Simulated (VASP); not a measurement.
# Si2HF in VASP: a series of runs, part 2 of 2

VASP 6.6.1. Earlier steps stand in the parts before.

**3. Single point, PBEsol**

Input file INCAR:

```
PREC     = Accurate       # precision mode
ENCUT    = 520            # plane-wave cutoff, eV
EDIFF    = 1E-6           # SCF threshold, eV
ISMEAR   = 0              # smearing method
SIGMA    = 0.01           # smearing width, eV
LREAL    = F              # projectors in reciprocal space
LASPH    = T              # aspherical terms in the spheres
NELM     = 120            # most SCF steps
ALGO     = Normal         # electronic algorithm
ISIF     = 2              # what is computed and relaxed
LWAVE    = F              # write WAVECAR
LCHARG   = F              # write CHGCAR
LDIPOL   = T            
IDIPOL   = 3            
DIPOL    = 0.5 0.5 0.321
GGA      = PS             # functional
NBANDS   = 16             # bands
GGA_COMPAT= F            
NELMDL   = -8
```

Input file KPOINTS:

```
regular mesh
0
Gamma
  6 6 1
```

Input file POSCAR:

```
Si2HF
1.0
    3.8933036668      0.0000000000      0.0000000000
   -1.9466518334      3.3716998801      0.0000000000
    0.0000000000      0.0000000000     31.0516000000
Si H F
2 1 1
Direct
    0.3333333333      0.6666666667      0.3335710816
    0.6666666667      0.3333333333      0.3106869026
    0.3333333333      0.6666666667      0.3816887294
    0.6666666667      0.3333333333      0.2590176683
```

Potentials or basis: VASP PAW PBE potentials, release 64 (Si, H, F).

Run with:

```bash
cat potpaw_PBE.64/Si/POTCAR potpaw_PBE.64/H/POTCAR potpaw_PBE.64/F/POTCAR > POTCAR
mpirun -np 1 vasp_std > vasp.out
```

OUTCAR:

```text
PREC = Accurate
   ENCUT = 520
   EDIFF = 1E-6
   ISMEAR = 0
   LREAL = F
   LASPH = T
   NELM = 120
   ISIF = 2
   GGA = PS
   NELMDL = -8

 ion  position               nearest neighbor table
   1  0.333  0.667  0.334-   3 1.49   2 2.36   2 2.36   2 2.36
   2  0.667  0.333  0.311-   4 1.60   1 2.36   1 2.36   1 2.36
   3  0.333  0.667  0.382-   1 1.49
   4  0.667  0.333  0.259-   2 1.60

  LATTYP: Found a hexagonal cell.
 ALAT       =     3.8933036668
 C/A-ratio  =     7.9756429648

  Lattice vectors:

 A1 = (   3.8933036668,   0.0000000000,   0.0000000000)
 A2 = (  -1.9466518334,   3.3716998801,   0.0000000000)
 A3 = (   0.0000000000,   0.0000000000,  31.0516000000)

Analysis of symmetry for initial positions (statically):
=====================================================================
 Subroutine PRICEL returns:
 Original cell was already a primitive cell.

 Routine SETGRP: Setting up the symmetry group for a
 hexagonal supercell.

 Subroutine GETGRP returns: Found  6 space group operations
 (whereof  6 operations were pure point group operations)
 out of a pool of 24 trial point group operations.

The static configuration has the point symmetry C_3v.

Analysis of symmetry for dynamics (positions and initial velocities):
=====================================================================
 Subroutine PRICEL returns:
 Original cell was already a primitive cell.

 Routine SETGRP: Setting up the symmetry group for a
 hexagonal supercell.

 Subroutine GETGRP returns: Found  6 space group operations
 (whereof  6 operations were pure point group operations)
 out of a pool of 24 trial point group operations.

The dynamic configuration has the point symmetry C_3v.

 Subroutine INISYM returns: Found  6 space group operations
 (whereof  6 operations are pure point group operations),
 and found     1 'primitive' translations

----------------------------------------------------------------------------------------

                                     Primitive cell

  volume of cell :     407.6160

  direct lattice vectors                    reciprocal lattice vectors
     3.893303667  0.000000000  0.000000000     0.256851272  0.148293151  0.000000000
    -1.946651833  3.371699880  0.000000000     0.000000000  0.296586302  0.000000000
     0.000000000  0.000000000 31.051600000     0.000000000  0.000000000  0.032204460

  length of vectors
     3.893303667  3.893303667 31.051600000     0.296586302  0.296586302  0.032204460

  position of ions in fractional coordinates (direct lattice)
     0.333333333  0.666666667  0.333571082
     0.666666667  0.333333333  0.310686903
     0.333333333  0.666666667  0.381688729
     0.666666667  0.333333333  0.259017668

  ion indices of the primitive-cell ions
   primitive index   ion index
                 1           1
                 2           2
                 3           3
                 4           4

----------------------------------------------------------------------------------------

 KPOINTS: regular mesh

Automatic generation of k-mesh.
 Grid dimensions read from file:
[... 26 lines left out ...]
  0.166667  0.166667  0.000000      6.000000
  0.333333  0.166667  0.000000     12.000000
  0.333333  0.333333  0.000000      2.000000
   k-points           NKPTS =      7   k-points in BZ     NKDIM =      7   number of bands    NBANDS=     16
   number of dos      NEDOS =    301   number of ions     NIONS =      4
   total plane-waves  NPLWV = 216000
   dimension x,y,z NGX =    30 NGY =   30 NGZ =  240
   dimension x,y,z NGXF=    60 NGYF=   60 NGZF=  480
   ions per type =               2   1   1
   NGX,Y,Z   is equivalent  to a cutoff of  12.81, 12.81, 12.85 a.u.
   NGXF,Y,Z  is equivalent  to a cutoff of  25.62, 25.62, 25.70 a.u.
 SYSTEM =  unknown system
   PREC   = accura    normal or accurate (medium, high low for compatibility)
   ISTART =      0    job   : 0-new  1-cont  2-samecut
   ICHARG =      2    charge: 1-file 2-atom 10-const
   ISPIN  =      1    spin polarized calculation?
   LNONCOLLINEAR =      F non collinear calculations
   LSORBIT =      F    spin-orbit coupling
   LASPH  =      T    aspherical Exc in radial PAW
   ENCUT  =  520.0 eV  38.22 Ry    6.18 a.u.   7.24  7.24 57.74*2*pi/ulx,y,z
   NELM   =    120;   NELMIN=  2; NELMDL= -8     # of ELM steps
   EDIFF  = 0.1E-05   stopping-criterion for ELM
   LREAL  =      F    real-space projection
   EDIFFG = 0.1E-04   stopping-criterion for IOM
   NSW    =      0    number of steps for IOM
   IBRION =     -1    ionic relax: 0-MD 1-quasi-New 2-CG
   NFREE  =      0    steps in history (QN), initial steepest desc. (CG)
   ISIF   =      2    stress and relaxation
   ISYM   =      2    0-nonsym 1-usesym 2-fastsym
   POTIM  = 0.5000    time-step for ionic-motion
   TEBEG  =    0.0;   TEEND  =   0.0 temperature during run
   PSTRESS=    0.0 pullay stress
   NELECT =      16.0000    total number of electrons
   NUPDOWN=      -1.0000    fix difference up-down
   EMIN   =  10.00;   EMAX   =-10.00  energy-range for DOS
   EFERMI =   0.00;   METHOD = LEGACY
   ISMEAR =     0;   SIGMA  =   0.01  broadening in eV -4-tet -1-fermi 0-gaus
   EFERMI_NEDOS =   21; number of points for ismear=-14 and -15
   IALGO  =     38    algorithm
   IMIX   =      4    mixing-type and parameters
     AMIX     =   0.40;   BMIX     =  1.00
     AMIX_MAG =   1.60;   BMIX_MAG =  1.00
  volume/ion in A,a.u.               =     101.90       687.68
  Fermi-wavevector in a.u.,A,eV,Ry     =   0.556371  1.051389  4.211665  0.309549
  Thomas-Fermi vector in A             =   1.590509
   LORBIT       =      0    0 simple, 1 ext, 2 COOP (PROOUT), +10 PAW based schemes
   GGA     = PS    functional components
   LHFCALC =     F    Hartree Fock is set to
   AEXX    =    0.0000 exact exchange contribution
   IVDW    =     0    specifies the selected vdW correction
   LEPSILON=     F    determine dielectric tensor
   LRPA    =     F    only Hartree local field effects (RPA)
 non-spin polarized calculation
 Gauss-broadening in eV      SIGMA  =   0.01
  energy-cutoff  :      520.00
  volume of cell :      407.62
 maximum number of plane-waves:     11005
 NGX is ok and might be reduce to    30
   NGX = 15   NGY = 15   NGZ =115

 number of electron      15.9999991 magnetization

 dipolmoment           0.000000      0.000000     -0.138111 electrons x Angstroem

 Free energy of the ion-electron system (eV)
  ---------------------------------------------------
  ext. energy  EPLUGINS =         0.00000000
  ---------------------------------------------------
  free energy    TOTEN  =       -19.95893530 eV

  energy without entropy =      -19.95893530  energy(sigma->0) =      -19.95893530

 E-fermi :  -4.3886     XC(G=0):  -1.6719

 val. band max:       -4.4384907517   @ k =   0.0000   0.0000   0.0000
 cond. band min:      -2.8681904137   @ k =   0.0000   0.0000   0.0000
 fundamental gap:      1.5703003380
 Fermi energy:        -4.3885561755

 k-point     1 :       0.0000    0.0000    0.0000
  band No.  band energies     occupation
      1     -28.7100      2.00000
      2     -14.8395      2.00000
      3     -11.2838      2.00000
      4      -9.4198      2.00000
      5      -9.4198      2.00000
      6      -8.4950      2.00000
[... 110 lines left out ...]
      3     -12.2360      2.00000
      4      -9.9491      2.00000
      5      -9.6331      2.00000
      6      -9.4875      2.00000
[... 8 lines left out ...]
     15       4.0193      0.00000
     16       4.3130      0.00000

------------------------ aborting loop because EDIFF is reached ----------------------------------------

 vacuum level on the upper side and lower side of the slab       (xc-potential included)        -0.942         0.930

  FORCE on cell =-STRESS in cart. coord.  units (eV):
  Direction    XX          YY          ZZ          XY          YZ          ZX
  --------------------------------------------------------------------------------------
  -------------------------------------------------------------------------------------
  Total       -0.0171287     -0.0171287      1.1222754     -0.0000000      0.0000000      0.0000000
  in kB       -0.0673261     -0.0673261      4.4112213     -0.0000000      0.0000000      0.0000000
  external PRESSURE =       1.4255230 kB  Pullay stress =       0.0000000 kB

 VOLUME and BASIS-vectors are now :
 -----------------------------------------------------------------------------
  energy-cutoff  :      520.00
  volume of cell :      407.62
      direct lattice vectors                 reciprocal lattice vectors
     3.893303667  0.000000000  0.000000000     0.256851272  0.148293151  0.000000000
    -1.946651833  3.371699880  0.000000000     0.000000000  0.296586302  0.000000000
     0.000000000  0.000000000 31.051600000     0.000000000  0.000000000  0.032204460

 POSITION                                       TOTAL-FORCE (eV/Angst)
 -----------------------------------------------------------------------------------
     -0.00000      2.24780     10.35792        -0.000000      0.000000     -0.210115
      1.94665      1.12390      9.64733        -0.000000      0.000000      0.540193
     -0.00000      2.24780     11.85205        -0.000000      0.000000      0.209460
      1.94665      1.12390      8.04291         0.000000     -0.000000     -0.539538
 -----------------------------------------------------------------------------------
    total drift:                               -0.000000      0.000000      0.000248

  FREE ENERGIE OF THE ION-ELECTRON SYSTEM (eV)
  ---------------------------------------------------
  free  energy   TOTEN  =       -19.9589353041 eV

  energy  without entropy=      -19.9589353041  energy(sigma->0) =      -19.95893530

 vacuum level on the upper side and lower side of the slab         0.354         2.257
```

It took 2 min on 1 thread of Intel Xeon 8481C, shared host; peak memory 0.51 GiB.

Results:

* Free energy: -19.9589 eV
* Largest force: 0.540 eV/Å
* Band gap on the k mesh: 1.57 eV

Forces in eV/Å, atoms in the order of the input:
```
Si   0.000  0.000 -0.210
Si   0.000  0.000  0.540
H    0.000  0.000  0.209
F    0.000  0.000 -0.540
```

Caveat: the PAW data sets were made with another functional, which shifts forces and pressure a little.

**4. Single point, PBEsol**

Input file INCAR:

```
PREC = Accurate
ENCUT = 520
EDIFF = 1E-6
ISMEAR = 0
SIGMA = 0.01
LREAL = F
LASPH = T
NELM = 120
ALGO = Normal
ISIF = 2
LWAVE = F
LCHARG = T
LDIPOL = T
IDIPOL = 3
DIPOL = 0.5 0.5 0.321
GGA = PS
LELF = T
LVHAR = T
LVACPOTAV = T
NBANDS = 16
GGA_COMPAT = F
NELMDL = -8
```

Input file KPOINTS:

```
Automatic mesh
0
Gamma
  6 6 1
  0 0 0.5
```

POSCAR is that of step 3.

Potentials or basis: VASP PAW PBE potentials, release 64 (Si, H, F).

Run with:

```bash
cat potpaw_PBE.64/Si/POTCAR potpaw_PBE.64/H/POTCAR potpaw_PBE.64/F/POTCAR > POTCAR
mpirun -np 1 vasp_std > vasp.out
```

OUTCAR:

```text
PREC = Accurate
   ENCUT = 520
   EDIFF = 1E-6
   ISMEAR = 0
   LREAL = F
   LASPH = T
   NELM = 120
   ISIF = 2
   GGA = PS
   NELMDL = -8

 ion  position               nearest neighbor table
   1  0.333  0.667  0.334-   3 1.49   2 2.36   2 2.36   2 2.36
   2  0.667  0.333  0.311-   4 1.60   1 2.36   1 2.36   1 2.36
   3  0.333  0.667  0.382-   1 1.49
   4  0.667  0.333  0.259-   2 1.60

  LATTYP: Found a hexagonal cell.
 ALAT       =     3.8933036668
 C/A-ratio  =     7.9756429648

  Lattice vectors:

 A1 = (   3.8933036668,   0.0000000000,   0.0000000000)
 A2 = (  -1.9466518334,   3.3716998801,   0.0000000000)
 A3 = (   0.0000000000,   0.0000000000,  31.0516000000)

Analysis of symmetry for initial positions (statically):
=====================================================================
 Subroutine PRICEL returns:
 Original cell was already a primitive cell.

 Routine SETGRP: Setting up the symmetry group for a
 hexagonal supercell.

 Subroutine GETGRP returns: Found  6 space group operations
 (whereof  6 operations were pure point group operations)
 out of a pool of 24 trial point group operations.

The static configuration has the point symmetry C_3v.

Analysis of symmetry for dynamics (positions and initial velocities):
=====================================================================
 Subroutine PRICEL returns:
 Original cell was already a primitive cell.

 Routine SETGRP: Setting up the symmetry group for a
 hexagonal supercell.

 Subroutine GETGRP returns: Found  6 space group operations
 (whereof  6 operations were pure point group operations)
 out of a pool of 24 trial point group operations.

The dynamic configuration has the point symmetry C_3v.

 Subroutine INISYM returns: Found  6 space group operations
 (whereof  6 operations are pure point group operations),
 and found     1 'primitive' translations

[... 105 lines left out ...]
   GGA     = PS    functional components
   LHFCALC =     F    Hartree Fock is set to
   AEXX    =    0.0000 exact exchange contribution
   IVDW    =     0    specifies the selected vdW correction
   LEPSILON=     F    determine dielectric tensor
   LRPA    =     F    only Hartree local field effects (RPA)
 non-spin polarized calculation
 Gauss-broadening in eV      SIGMA  =   0.01
  energy-cutoff  :      520.00
  volume of cell :      407.62
 maximum number of plane-waves:     11004
 NGX is ok and might be reduce to    30
   NGX = 15   NGY = 15   NGZ =115

 number of electron      15.9999991 magnetization

 dipolmoment           0.000000      0.000000     -0.138060 electrons x Angstroem

 Free energy of the ion-electron system (eV)
  ---------------------------------------------------
  ext. energy  EPLUGINS =         0.00000000
  ---------------------------------------------------
  free energy    TOTEN  =       -19.95891938 eV

  energy without entropy =      -19.95891938  energy(sigma->0) =      -19.95891938

 E-fermi :  -4.3911     XC(G=0):  -1.6636

 val. band max:       -4.4384082724   @ k =   0.0000   0.0000   0.5000
 cond. band min:      -2.8681065792   @ k =   0.0000   0.0000   0.5000
 fundamental gap:      1.5703016933
 Fermi energy:        -4.3910679389

 k-point     1 :       0.0000    0.0000    0.5000
  band No.  band energies     occupation
      1     -28.7099      2.00000
      2     -14.8394      2.00000
      3     -11.2838      2.00000
      4      -9.4197      2.00000
      5      -9.4197      2.00000
      6      -8.4949      2.00000
[... 110 lines left out ...]
      3     -12.2359      2.00000
      4      -9.9490      2.00000
      5      -9.6330      2.00000
      6      -9.4874      2.00000
[... 8 lines left out ...]
     15       4.0171      0.00000
     16       4.3096      0.00000

------------------------ aborting loop because EDIFF is reached ----------------------------------------

  FORCE on cell =-STRESS in cart. coord.  units (eV):
  Direction    XX          YY          ZZ          XY          YZ          ZX
  --------------------------------------------------------------------------------------
  -------------------------------------------------------------------------------------
  Total       -0.0169853     -0.0169853      1.1224116      0.0000000      0.0000000      0.0000000
  in kB       -0.0667626     -0.0667626      4.4117566      0.0000000      0.0000000      0.0000000
  external PRESSURE =       1.4260772 kB  Pullay stress =       0.0000000 kB

 VOLUME and BASIS-vectors are now :
 -----------------------------------------------------------------------------
  energy-cutoff  :      520.00
  volume of cell :      407.62
      direct lattice vectors                 reciprocal lattice vectors
     3.893303667  0.000000000  0.000000000     0.256851272  0.148293151  0.000000000
    -1.946651833  3.371699880  0.000000000     0.000000000  0.296586302  0.000000000
     0.000000000  0.000000000 31.051600000     0.000000000  0.000000000  0.032204460

 POSITION                                       TOTAL-FORCE (eV/Angst)
 -----------------------------------------------------------------------------------
     -0.00000      2.24780     10.35792         0.000000     -0.000000     -0.210123
      1.94665      1.12390      9.64733         0.000000     -0.000000      0.540170
     -0.00000      2.24780     11.85205        -0.000000     -0.000000      0.209468
      1.94665      1.12390      8.04291         0.000000      0.000000     -0.539514
 -----------------------------------------------------------------------------------
    total drift:                               -0.000000      0.000000      0.000255

  FREE ENERGIE OF THE ION-ELECTRON SYSTEM (eV)
  ---------------------------------------------------
  free  energy   TOTEN  =       -19.9589193848 eV

  energy  without entropy=      -19.9589193848  energy(sigma->0) =      -19.95891938

 vacuum level on the upper side and lower side of the slab         0.360         2.263
```

It took 2.1 min on 1 thread of Intel Xeon 8481C, shared host; peak memory 0.51 GiB.

What came out:

* Free energy: -19.9589 eV
* Largest force: 0.540 eV/Å
* Band gap on the k mesh: 1.57 eV

Forces in eV/Å, atoms in the order of the input:
```
Si   0.000  0.000 -0.210
Si   0.000  0.000  0.540
H    0.000  0.000  0.209
F    0.000  0.000 -0.540
```

Caveat: the PAW data sets were made with another functional, which shifts forces and pressure a little.

**5. Summary**

| k mesh | gap on the mesh (eV) | largest force (eV/Å) |
| --- | --- | --- |
| 2 × 2 × 1 | 1.48 | 0.91 |
| 6 × 6 × 1 | 1.57 | 0.54 |
| 6 × 6 × 1, shifted | 1.57 | 0.54 |

Alike in all rows: task single point; level PBEsol; potentials or basis VASP PAW PBE potentials, release 64 (Si, H, F); no spin polarisation; cell as given; cutoff (eV) 520; smearing gaussian 0.01 eV.

Caveats: some runs use coarse meshes; the PAW data sets were made with another functional, which shifts forces and pressure a little.

Absolute energies hang on the potentials; compare differences alone.
